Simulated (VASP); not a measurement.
# TiO (P4/mmm) in VASP: single point with PBE-based screened hybrid with 25 % exact exchange

Aim: the single point of TiO with PBE-based screened hybrid with 25 % exact exchange.

Program: VASP 6.6.1. These are calculated values, not measurements. Logs are shortened: lines on timing, memory, paths and dates and some standing lists are left out, and cuts for length are marked.

## (1) The cell of the first run

The structure is tetragonal, space group P4/mmm (No. 123). Conventional cell: a = 3.009 Å, b = 3.009 Å, c = 3.644 Å, α = 90.00°, β = 90.00°, γ = 90.00°. Within 2.4 Å of Ti (site symmetry 4/mmm) lie 2 O at 1.82 Å. Within 2.4 Å of O (site symmetry 4/mmm) lie 2 Ti at 1.82 Å.

## (2) Single point, PBE-based screened hybrid with 25 % exact exchange

Input file POSCAR:

```
TiO
1.0
    3.0088016535      0.0000000000      0.0000000000
    0.0000000000      3.0088016535      0.0000000000
    0.0000000000      0.0000000000      3.6442532344
Ti O
1 1
Direct
    0.0000000000      0.0000000000      0.0000000000
    0.0000000000      0.0000000000      0.5000000000
```

Input file INCAR.step1:

```
SYSTEM = TiO
ALGO = Normal
EDIFF = 1E-5
ENCUT = 520
GGA = PE
ISIF = 2
ISMEAR = -1
LASPH = .TRUE.
LCHARG = .FALSE.
LREAL = .FALSE.
LWAVE = .TRUE.
NBANDS = 16
NELM = 60
PREC = Accurate
SIGMA = 0.05
```

Input file INCAR.step2:

```
SYSTEM = TiO
AEXX = 0.25
ALGO = Normal
EDIFF = 1E-7
ENCUT = 520
GGA = PE
HFSCREEN = 0.3
ISIF = 2
ISMEAR = -1
ISTART = 1
LASPH = .TRUE.
LCHARG = .FALSE.
LHFCALC = .TRUE.
LREAL = .FALSE.
LWAVE = .FALSE.
NBANDS = 16
NELM = 60
PREC = Accurate
PRECFOCK = Normal
SIGMA = 0.05
```

Input file KPOINTS:

```
k-points
0
G
  5 5 4
  0 0 0
```

Potentials or basis: VASP PAW PBE potentials, release 64 (Ti_sv, O).

Launch:

```
$ cat potpaw_PBE.64/Ti_sv/POTCAR potpaw_PBE.64/O/POTCAR > POTCAR
$ cp INCAR.step1 INCAR
$ mpirun -np 1 vasp_std > vasp.out
$ cp INCAR.step2 INCAR
$ mpirun -np 1 vasp_std > vasp.out
```

OUTCAR:

```text
SYSTEM = TiO
   AEXX = 0.25
   EDIFF = 1E-7
   ENCUT = 520
   GGA = PE
   HFSCREEN = 0.3
   ISIF = 2
   ISMEAR = -1
   ISTART = 1
   LASPH = .TRUE.
   LHFCALC = .TRUE.
   LREAL = .FALSE.
   NELM = 60
   PREC = Accurate
   PRECFOCK = Normal

 ion  position               nearest neighbor table
   1  0.000  0.000  0.000-   2 1.82   2 1.82
   2  0.000  0.000  0.500-   1 1.82   1 1.82

  LATTYP: Found a simple tetragonal cell.
 ALAT       =     3.0088016535
 C/A-ratio  =     1.2111975644

  Lattice vectors:

 A1 = (   3.0088016535,   0.0000000000,   0.0000000000)
 A2 = (   0.0000000000,   3.0088016535,   0.0000000000)
 A3 = (   0.0000000000,   0.0000000000,   3.6442532344)

Analysis of symmetry for initial positions (statically):
=====================================================================
 Subroutine PRICEL returns:
 Original cell was already a primitive cell.

 Routine SETGRP: Setting up the symmetry group for a
 simple tetragonal supercell.

 Subroutine GETGRP returns: Found 16 space group operations
 (whereof 16 operations were pure point group operations)
 out of a pool of 16 trial point group operations.

The static configuration has the point symmetry D_4h.

Analysis of symmetry for dynamics (positions and initial velocities):
=====================================================================
 Subroutine PRICEL returns:
 Original cell was already a primitive cell.

 Routine SETGRP: Setting up the symmetry group for a
 simple tetragonal supercell.

 Subroutine GETGRP returns: Found 16 space group operations
 (whereof 16 operations were pure point group operations)
 out of a pool of 16 trial point group operations.

The dynamic configuration has the point symmetry D_4h.

 Subroutine INISYM returns: Found 16 space group operations
 (whereof 16 operations are pure point group operations),
 and found     1 'primitive' translations

----------------------------------------------------------------------------------------

                                     Primitive cell

  volume of cell :      32.9910

  direct lattice vectors                    reciprocal lattice vectors
     3.008801653  0.000000000  0.000000000     0.332358233  0.000000000  0.000000000
     0.000000000  3.008801653  0.000000000     0.000000000  0.332358233  0.000000000
     0.000000000  0.000000000  3.644253234     0.000000000  0.000000000  0.274404641

  length of vectors
     3.008801653  3.008801653  3.644253234     0.332358233  0.332358233  0.274404641

  position of ions in fractional coordinates (direct lattice)
     0.000000000  0.000000000  0.000000000
     0.000000000  0.000000000  0.500000000

  ion indices of the primitive-cell ions
   primitive index   ion index
                 1           1
                 2           2

----------------------------------------------------------------------------------------

 KPOINTS: k-points

Automatic generation of k-mesh.
 Grid dimensions read from file:
 generate k-points for:    5    5    4

 Generating k-lattice:

  Cartesian coordinates                     Fractional coordinates (reciprocal lattice)
     0.066471647  0.000000000  0.000000000     0.200000000  0.000000000  0.000000000
     0.000000000  0.066471647  0.000000000     0.000000000  0.200000000  0.000000000
     0.000000000  0.000000000  0.068601160     0.000000000  0.000000000  0.250000000

  Length of vectors
     0.066471647  0.066471647  0.068601160

  Shift w.r.t. Gamma in fractional coordinates (k-lattice)
     0.000000000  0.000000000  0.000000000

 Subroutine IBZKPT returns following result:
 ===========================================

 Found     18 irreducible k-points:

 Following reciprocal coordinates:
            Coordinates               Weight
  0.000000  0.000000  0.000000      1.000000
  0.200000  0.000000  0.000000      4.000000
  0.400000  0.000000  0.000000      4.000000
  0.200000  0.200000  0.000000      4.000000
  0.400000  0.200000  0.000000      8.000000
  0.400000  0.400000  0.000000      4.000000
[... 10 lines left out ...]
  0.400000  0.200000  0.500000      8.000000
  0.400000  0.400000  0.500000      4.000000
   k-points           NKPTS =     18   k-points in BZ     NKDIM =    100   number of bands    NBANDS=     16
   number of dos      NEDOS =    301   number of ions     NIONS =      2
   total plane-waves  NPLWV =  16128
   dimension x,y,z NGX =    24 NGY =   24 NGZ =   28
   dimension x,y,z NGXF=    48 NGYF=   48 NGZF=   56
   ions per type =               1   1
   NGX,Y,Z   is equivalent  to a cutoff of  13.26, 13.26, 12.77 a.u.
   NGXF,Y,Z  is equivalent  to a cutoff of  26.52, 26.52, 25.55 a.u.
 SYSTEM =  TiO
   PREC   = accura    normal or accurate (medium, high low for compatibility)
   ISTART =      1    job   : 0-new  1-cont  2-samecut
   ICHARG =      0    charge: 1-file 2-atom 10-const
   ISPIN  =      1    spin polarized calculation?
   LNONCOLLINEAR =      F non collinear calculations
   LSORBIT =      F    spin-orbit coupling
   LASPH  =      T    aspherical Exc in radial PAW
   ENCUT  =  520.0 eV  38.22 Ry    6.18 a.u.   5.59  5.59  6.78*2*pi/ulx,y,z
   NELM   =     60;   NELMIN=  2; NELMDL=  0     # of ELM steps
   EDIFF  = 0.1E-06   stopping-criterion for ELM
   LREAL  =      F    real-space projection
   EDIFFG = 0.1E-05   stopping-criterion for IOM
   NSW    =      0    number of steps for IOM
   IBRION =     -1    ionic relax: 0-MD 1-quasi-New 2-CG
   NFREE  =      0    steps in history (QN), initial steepest desc. (CG)
   ISIF   =      2    stress and relaxation
   ISYM   =      3    0-nonsym 1-usesym 2-fastsym
   POTIM  = 0.5000    time-step for ionic-motion
   TEBEG  =    0.0;   TEEND  =   0.0 temperature during run
   PSTRESS=    0.0 pullay stress
   NELECT =      18.0000    total number of electrons
   NUPDOWN=      -1.0000    fix difference up-down
   EMIN   =  10.00;   EMAX   =-10.00  energy-range for DOS
   EFERMI =   0.00;   METHOD = LEGACY
   ISMEAR =    -1;   SIGMA  =   0.05  broadening in eV -4-tet -1-fermi 0-gaus
   EFERMI_NEDOS =   21; number of points for ismear=-14 and -15
   IALGO  =     38    algorithm
   IMIX   =      1    mixing-type and parameters
     AMIX     =   0.40;   BMIX     =  1.00
     AMIX_MAG =   1.60;   BMIX_MAG =  1.00
  volume/ion in A,a.u.               =      16.50       111.32
  Fermi-wavevector in a.u.,A,eV,Ry     =   1.337726  2.527935 24.347767  1.789510
  Thomas-Fermi vector in A             =   2.466252
   LORBIT       =      0    0 simple, 1 ext, 2 COOP (PROOUT), +10 PAW based schemes
   GGA     = PE    functional components
   LHFCALC =     T    Hartree Fock is set to
   PRECFOCK=normal    Normal, Fast or Accurate (Low or Medium for compatibility)
   ENCUT4O =  -1.0   cutoff for four orbital integrals eV
   NKREDX  =     1    reduce k-point grid by
   NKREDY  =     1    reduce k-point grid by
   NKREDZ  =     1    reduce k-point grid by
   AEXX    =    0.2500 exact exchange contribution
   HFSCREEN=    0.3000 screening length (either q_TF or 0.3 A-1)
   HFSCREENC=   0.3000 screening length for correlation (either q_TF or 0.3 A-1)
   ENCUTFOCK=  -1.0 apply spherical cutoff to Coloumb kernel
   IVDW    =     0    specifies the selected vdW correction
   LEPSILON=     F    determine dielectric tensor
   LRPA    =     F    only Hartree local field effects (RPA)
 non-spin polarized calculation
  energy-cutoff  :      520.00
  volume of cell :       32.99
 maximum number of plane-waves:       910
 NGX is ok and might be reduce to    24
  NGX = 18; NGY = 18; NGZ = 24

 number of electron      17.9999999 magnetization

 Free energy of the ion-electron system (eV)
  ---------------------------------------------------
  ext. energy  EPLUGINS =         0.00000000
  ---------------------------------------------------
  free energy    TOTEN  =       -18.82572296 eV

  energy without entropy =      -18.80349294  energy(sigma->0) =      -18.81460795

 E-fermi :   3.9485     XC(G=0):  -8.2990

 val. band max:        3.9426955378   @ k =   0.2000   0.0000   0.0000
 cond. band min:       4.1507893149   @ k =   0.4000   0.2000   0.0000
 fundamental gap:      0.2080937771
 Fermi energy:         3.9485498169

 k-point     1 :       0.0000    0.0000    0.0000
  band No.  band energies     occupation
      1     -58.0938      2.00000
      2     -32.7920      2.00000
      3     -32.5502      2.00000
      4     -32.5502      2.00000
      5     -16.9184      2.00000
      6       0.1769      2.00000
[... 8 lines left out ...]
     15      14.8014      0.00000
     16      16.5344      0.00000

 k-point     2 :       0.2000    0.0000    0.0000
  band No.  band energies     occupation
      1     -58.0840      2.00000
      2     -32.7838      2.00000
      3     -32.6493      2.00000
      4     -32.5419      2.00000
      5     -16.8218      2.00000
      6      -0.2010      2.00000
[... 8 lines left out ...]
     15      15.7932      0.00000
     16      16.2035      0.00000

 k-point     3 :       0.4000    0.0000    0.0000
  band No.  band energies     occupation
      1     -58.0681      2.00000
      2     -32.8055      2.00000
      3     -32.7705      2.00000
      4     -32.5285      2.00000
      5     -16.6604      2.00000
      6      -1.1064      2.00000
[... 8 lines left out ...]
     15      13.3156      0.00000
     16      18.0505      0.00000

 k-point     4 :       0.2000    0.2000    0.0000
  band No.  band energies     occupation
      1     -58.0743      2.00000
      2     -32.7758      2.00000
      3     -32.6434      2.00000
      4     -32.6340      2.00000
      5     -16.7295      2.00000
      6      -0.2193      2.00000
[... 8 lines left out ...]
     15      16.3415      0.00000
     16      16.6530      0.00000
[... 210 lines left out ...]
 k-point    16 :       0.2000    0.2000    0.5000
  band No.  band energies     occupation
      1     -58.0693      2.00000
      2     -32.9588      2.00000
      3     -32.6325      2.00000
      4     -32.6230      2.00000
      5     -15.3439      2.00000
      6      -3.4856      2.00000
[... 8 lines left out ...]
     15      13.4405      0.00000
     16      16.0080      0.00000

 k-point    17 :       0.4000    0.2000    0.5000
  band No.  band energies     occupation
      1     -58.0539      2.00000
      2     -32.9417      2.00000
      3     -32.7787      2.00000
      4     -32.6105      2.00000
      5     -15.1940      2.00000
      6      -3.3795      2.00000
[... 8 lines left out ...]
     15      13.7616      0.00000
     16      15.5734      0.00000

 k-point    18 :       0.4000    0.4000    0.5000
  band No.  band energies     occupation
      1     -58.0389      2.00000
      2     -32.9253      2.00000
      3     -32.7569      2.00000
      4     -32.7532      2.00000
      5     -15.0555      2.00000
      6      -3.2918      2.00000
[... 8 lines left out ...]
     15      12.2900      0.00000
     16      13.1762      0.00000

------------------------ aborting loop because EDIFF is reached ----------------------------------------

  FORCE on cell =-STRESS in cart. coord.  units (eV):
  Direction    XX          YY          ZZ          XY          YZ          ZX
  --------------------------------------------------------------------------------------
  -------------------------------------------------------------------------------------
  Total       -0.0534040     -0.0534040      0.1828333      0.0000000      0.0000000      0.0000000
  in kB       -2.5935137     -2.5935137      8.8791264      0.0000000      0.0000000      0.0000000
  external PRESSURE =       1.2306997 kB  Pullay stress =       0.0000000 kB

 VOLUME and BASIS-vectors are now :
 -----------------------------------------------------------------------------
  energy-cutoff  :      520.00
  volume of cell :       32.99
      direct lattice vectors                 reciprocal lattice vectors
     3.008801653  0.000000000  0.000000000     0.332358233  0.000000000  0.000000000
     0.000000000  3.008801653  0.000000000     0.000000000  0.332358233  0.000000000
     0.000000000  0.000000000  3.644253234     0.000000000  0.000000000  0.274404641

 POSITION                                       TOTAL-FORCE (eV/Angst)
 -----------------------------------------------------------------------------------
      0.00000      0.00000      0.00000         0.000000      0.000000      0.000000
      0.00000      0.00000      1.82213         0.000000      0.000000      0.000000
 -----------------------------------------------------------------------------------
    total drift:                               -0.000000     -0.000000     -0.000000

  FREE ENERGIE OF THE ION-ELECTRON SYSTEM (eV)
  ---------------------------------------------------
  free  energy   TOTEN  =       -18.8257229636 eV

  energy  without entropy=      -18.8034929406  energy(sigma->0) =      -18.81460795
```

Run time: 38 min. Hardware: 1 thread of Intel Xeon Platinum 8259CL at 2.50GHz (Skylake/Cascade Lake), shared host; peak memory 0.25 GiB.

Results:

| Item | Value |
| --- | --- |
| Free energy | -18.8257 eV |
| Pressure | 0.1 GPa |
| Band gap on the k mesh | zero (bands 9 and 10 overlap by 0.96 eV) |

Caveat: the k points lie up to 0.43 Å⁻¹ apart, too coarse for converged energies and pressures of a metal; the PAW data sets were made with another functional, which shifts forces and pressure a little.
